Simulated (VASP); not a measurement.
# Al: single point with PBEsol

Al, a slab with vacuum:

```
Al
1.0
     2.92611    0.00000    0.00000
    -1.46305    2.53408    0.00000
     0.00000    0.00000   29.60402
Al
4
Direct
  0.33333 0.66667 0.56905
  0.00000 0.00000 0.64725
  0.66667 0.33333 0.72509
  0.33333 0.66667 0.80276
```

| Property | Result |
| --- | --- |
| Program | VASP 6.6.1 |
| Task | single point |
| Functional | PBEsol |
| Potentials or basis | VASP PAW PBE potentials, release 64 (Al) |
| Cutoff | 400 eV |
| k mesh | 15 × 15 × 1 |
| Occupations | methfessel-paxton, width 0.1 eV |
| Spin | no spin polarisation |

```
Largest force          : 0.116 eV/Å
Band gap on the k mesh : zero (bands 6 and 7 overlap by 1.89 eV)
```

Forces in eV/Å, atoms in the order of the input:
```
Al   0.000  0.000  0.116
Al   0.000  0.000  0.066
Al   0.000  0.000 -0.109
Al   0.000  0.000 -0.073
```

Levels at points of the mesh, in eV from the Fermi level:
| k point | band 3 | band 4 | band 5 | band 6 | band 7 | band 8 | band 9 | band 10 |
| --- | --- | --- | --- | --- | --- | --- | --- | --- |
| (0.00, 0.00, 0.00) | -7.80 | -5.52 | -3.11 | -0.19 | 2.35 | 3.69 | 4.01 | 4.61 |

It took 66 s on 1 thread of Intel Xeon 8481C, on a shared host, peak memory 0.27 GiB.

Caveat: the PAW data sets were made with another functional, which shifts forces and pressure a little.
